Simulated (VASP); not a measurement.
Runs of VASP 6.6.1 on Mn. The structure is that of space group P6/mmm (No. 191), or close to it. The cells are those of the table. This isn't the form of Mn at room conditions, which is a 58-atom cubic cell.

```tsv
cell	k mesh	gap on the mesh (eV)	pressure (GPa)
a = 3.751, b = 3.751, c = 2.355 Å, angles 90.0, 90.0, 120.0°, 3 atoms	11 × 11 × 15	none	30.4
a = 3.857, b = 3.857, c = 2.421 Å, angles 90.0, 90.0, 120.0°, 3 atoms	11 × 11 × 15	none	0.1
a = 3.857, b = 3.857, c = 2.421 Å, angles 90.0, 90.0, 120.0°, 3 atoms	12 × 12 × 17	none	0.1
a = 3.908, b = 3.908, c = 2.453 Å, angles 90.0, 90.0, 120.0°, 3 atoms	11 × 11 × 15	none	(b)
a = 3.857, b = 3.857, c = 2.421 Å, angles 90.0, 90.0, 120.0°, 3 atoms	9 × 9 × 13	none	(a)
a = 3.805, b = 3.805, c = 2.388 Å, angles 90.0, 90.0, 120.0°, 3 atoms	11 × 11 × 15	none	13.6
a = 3.957, b = 3.957, c = 2.484 Å, angles 90.0, 90.0, 120.0°, 3 atoms	11 × 11 × 15	none	-19.6
a = 3.696, b = 3.696, c = 2.320 Å, angles 90.0, 90.0, 120.0°, 3 atoms	11 × 11 × 15	none	51.3
```

Alike in all rows: task single point; level PBEsol; potentials or basis VASP PAW PBE potentials, release 64 (Mn_pv); no spin polarisation; cutoff (eV) 520; smearing fermi-dirac 0.1 eV.

Question: Fill in the values left out.

Answer: (a) 0.2; (b) -10.8.

Caveats: the PAW data sets were made with another functional, which shifts forces and pressure a little; the run has no spin polarisation; the cell stands under pressure (at least some runs); the cell stands under tension (at least some runs).

A gap of «none» marks levels without a gap at the run's occupations.

Cost: 8 timed runs behind this (PBEsol single point; inputs of 3 atoms) took 2.1 to 3.3 min of wall time each (median 2.7 min), on one MPI rank of Intel Xeon 8259CL. Launch command: `mpirun -np 1 vasp_std > vasp.out`. The hosts were shared with other jobs.
